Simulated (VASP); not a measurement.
Wanted: the native input for a VASP 6.6.1 run.

| Item | Value |
| --- | --- |
| Task | single point |
| Functional | PBE |
| Potentials or basis | VASP PAW PBE potentials, release 64 (Si, W_sv) |
| Cutoff | 520 eV |
| k mesh | 20 × 20 × 20 |
| Occupations | fermi-dirac, width 0.05 eV |
| Spin | no spin polarisation |
| Dipole correction | no |
| Further INCAR settings | ALGO = Normal; EDIFF = 1e-06; NBANDS = 18 |

The structure of Si2W lies in POSCAR:

```
Si2W
1.0
   -1.5740969181      1.5740969181      3.8350306363
    1.5740969181     -1.5740969181      3.8350306363
    1.5740969181      1.5740969181     -3.8350306363
Si W
2 1
Direct
    0.3334269254      0.3334269254      0.0000000000
    0.6665730746      0.6665730746      0.0000000000
    0.0000000000      0.0000000000      0.0000000000
```

The input as run:

INCAR

```
ALGO     = Normal         # electronic algorithm
EDIFF    = 1E-6           # SCF threshold, eV
ENCUT    = 520            # plane-wave cutoff, eV
GGA      = PE             # functional
ISIF     = 2              # what is computed and relaxed
ISMEAR   = -1             # smearing method
LASPH    = T              # aspherical terms in the spheres
LCHARG   = T              # write CHGCAR
LELF     = T              # ELF
LREAL    = F              # projectors in reciprocal space
LVHAR    = T            
LWAVE    = F              # write WAVECAR
NBANDS   = 18             # bands
NELM     = 60             # most SCF steps
PREC     = Accurate       # precision mode
SIGMA    = 0.05           # smearing width, eV
```

KPOINTS

```
k-points
0
Gamma
  20 20 20
```

Potentials or basis: VASP PAW PBE potentials, release 64 (Si, W_sv).

Command:

```sh
$ cat potpaw_PBE.64/Si/POTCAR potpaw_PBE.64/W_sv/POTCAR > POTCAR
$ mpirun -np 1 vasp_std > vasp.out
```

Results of the run:

```json
{
  "Pressure": "19.8 GPa",
  "Largest force": "0.003 eV/Å",
  "Band gap on the k mesh": "zero (bands 11 and 12 overlap by 1.45 eV)"
}
```

Caveat: the cell stands under pressure; spin-orbit coupling is left out, which moves the levels of the heavy elements.

Wall time 3.4 min on 1 thread of Intel(R) Xeon(R) 6975P-C (Granite Rapids), on a shared host, peak memory 0.52 GiB.
